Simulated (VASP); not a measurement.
A run of VASP 6.6.1 is set up as follows.

POSCAR

```
MnF2
1.0
    4.8738000000      0.0000000000      0.0000000000
    0.0000000000      4.8738000000      0.0000000000
    0.0000000000      0.0000000000      3.3107000000
Mn F
2 4
Direct
    0.0000000000      0.0000000000      0.0000000000
    0.5000000000      0.5000000000      0.5000000000
    0.3053000000      0.3053000000      0.0000000000
    0.1947000000      0.8053000000      0.5000000000
    0.6947000000      0.6947000000      0.0000000000
    0.8053000000      0.1947000000      0.5000000000
```

File INCAR.step1:

```
SYSTEM = MnF2
ALGO = Normal ; EDIFF = 1E-4
ENCUT = 520 ; GGA = PE
ISMEAR = -1 ; LASPH = .True.
LCHARG = .False. ; LREAL = .False.
LWAVE = .True. ; NBANDS = 36
NELM = 80 ; PREC = Accurate
SIGMA = 0.05
```

Contents of INCAR.step2:

```
SYSTEM = MnF2
ALGO = Normal ; EDIFF = 1E-6
ENCUT = 520 ; ISIF = 2
ISMEAR = -1 ; ISTART = 1
LASPH = .True. ; LCHARG = .False.
LMIXTAU = .True. ; LREAL = .False.
LWAVE = .False. ; METAGGA = R2SCAN
NBANDS = 36 ; NELM = 80
PREC = Accurate ; SIGMA = 0.05
```

Contents of KPOINTS:

```
k-points
0
Gamma
  6 6 8
  0 0 0
```

Potentials or basis: VASP PAW PBE potentials, release 64 (Mn_pv, F).

Run with:

```bash
$ cat potpaw_PBE.64/Mn_pv/POTCAR potpaw_PBE.64/F/POTCAR > POTCAR
$ cp INCAR.step1 INCAR
$ mpirun -np 1 vasp_std > vasp.out
$ cp INCAR.step2 INCAR
$ mpirun -np 1 vasp_std > vasp.out
```

**Question.** Estimate the pressure.

**Answer.** -19.2 GPa.

**Question.** What does it give for the largest force?

**Answer.** 0.037 eV/Å.

**Question.** Predict the band gap on the k mesh.

**Answer.** Zero (bands 27 and 28 overlap by 0.17 eV).

Stress tensor (GPa, compression positive):
```
-17.96   0.00   0.00
  0.00 -17.96   0.00
  0.00   0.00 -21.74
```

Caveat: the cell stands under tension; the PAW data sets were made with another functional, which shifts forces and pressure a little; the run has no spin polarisation; semilocal functionals often make such compounds metallic where correlation or magnetic order opens a gap, which also shifts bond lengths. With open d or f shells a metallic result of r2SCAN can be an artefact of self-interaction; +U or a hybrid may open a gap.

Cost: the r2SCAN single point behind this (6 atoms in its input) took 2.9 min of wall time on one MPI rank of Intel Xeon 6975P-C (Granite Rapids). The host was shared with other jobs, which can slow a run.
